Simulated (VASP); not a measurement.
# Ta2F: single point with PBE

Crystal: Ta2F.

```
Ta F
1.0
     3.22432    0.00000    0.00000
     0.00000    3.22432    0.00000
     0.00000    0.00000    5.31915
Ta F
2 1
Cartesian
  0.0000 0.0000 1.6656
  0.0000 0.0000 3.8080
  0.0000 0.0000 0.0546
```

The cell was generated, and may not be a known phase.

| Quantity | Value |
| --- | --- |
| Program | VASP 6.6.1 |
| Task | single point |
| Functional | PBE |
| Potentials or basis | VASP PAW PBE potentials, release 64 (Ta_pv, F) |
| Cutoff | 520 eV |
| k mesh | 6 × 6 × 4 |
| Occupations | gaussian, width 0.1 eV |
| Spin | collinear spin |
| Starting moments | [1.0, 1.0, 0.0] μB |
| Dipole correction | no |
| Further INCAR settings | ALGO = Normal; EDIFF = 1e-06; NBANDS = 26 |

| Property | Result |
| --- | --- |
| Pressure | 72.5 GPa |
| Largest force | 20.639 eV/Å |
| Net moment | 0.00 μB per cell |
| Valence electrons inside the program's atomic spheres | Ta 9.47, 9.56; F 6.40 |

Forces in eV/Å, atoms in the order of the input:
```
Ta    0.000   0.000  15.480
Ta    0.000   0.000 -20.639
F     0.000   0.000   5.160
```

Stress tensor (GPa, compression positive):
```
-16.47   0.00   0.00
  0.00 -16.47   0.00
  0.00   0.00 250.37
```

Levels at points of the mesh, in eV from the Fermi level:
Spin up:
```
           k point  band 11  band 12  band 13  band 14  band 15  band 16  band 17  band 18
(0.00, 0.00, 0.00)    -6.00    -2.40    -2.24    -0.15     0.80     0.83     0.83     2.60
(0.50, 0.00, 0.00)    -3.41    -2.17    -0.44     0.64     0.67     1.09     1.77     1.94
(0.50, 0.50, 0.00)    -2.97    -1.17    -1.17    -0.20     2.14     2.71     2.71     3.93
(0.00, 0.00, 0.50)    -5.29    -4.12    -2.08    -1.00    -1.00    -0.71     2.74     3.84
(0.50, 0.00, 0.50)    -3.33    -2.89    -1.55    -0.78     0.89     1.12     1.27     2.13
(0.50, 0.50, 0.50)    -2.75    -2.75    -2.46    -1.22     4.06     4.08     4.08     4.39
```
Spin down:
| k point | band 10 | band 11 | band 12 | band 13 | band 14 | band 15 | band 16 | band 17 | band 18 | band 19 |
| --- | --- | --- | --- | --- | --- | --- | --- | --- | --- | --- |
| (0.00, 0.00, 0.00) | -11.55 | -6.00 | -2.40 | -2.24 | -0.15 | 0.80 | 0.83 | 0.83 | 2.60 | 3.05 |
| (0.50, 0.00, 0.00) | -11.53 | -3.41 | -2.17 | -0.44 | 0.64 | 0.67 | 1.09 | 1.77 | 1.94 | 2.52 |
| (0.50, 0.50, 0.00) | -11.52 | -2.97 | -1.17 | -1.17 | -0.20 | 2.14 | 2.71 | 2.71 | 3.93 | 3.93 |
| (0.00, 0.00, 0.50) | -12.20 | -5.29 | -4.12 | -2.08 | -1.00 | -1.00 | -0.71 | 2.74 | 3.84 | 4.49 |
| (0.50, 0.00, 0.50) | -12.15 | -3.33 | -2.89 | -1.55 | -0.78 | 0.89 | 1.12 | 1.27 | 2.13 | 4.66 |
| (0.50, 0.50, 0.50) | -12.68 | -2.75 | -2.75 | -2.46 | -1.22 | 4.06 | 4.08 | 4.08 | 4.39 | 4.39 |

It took 24 s on 1 thread of Intel(R) Xeon(R) 6975P-C (Granite Rapids) (shared host), peak memory 0.21 GiB.

Caveat: the stress differs along the axes, from -16 to 250 GPa; spin-orbit coupling is left out, which moves the levels of the heavy elements; forces of over 1 eV/Å act on the atoms, so gaps and moduli don't describe the material at rest.
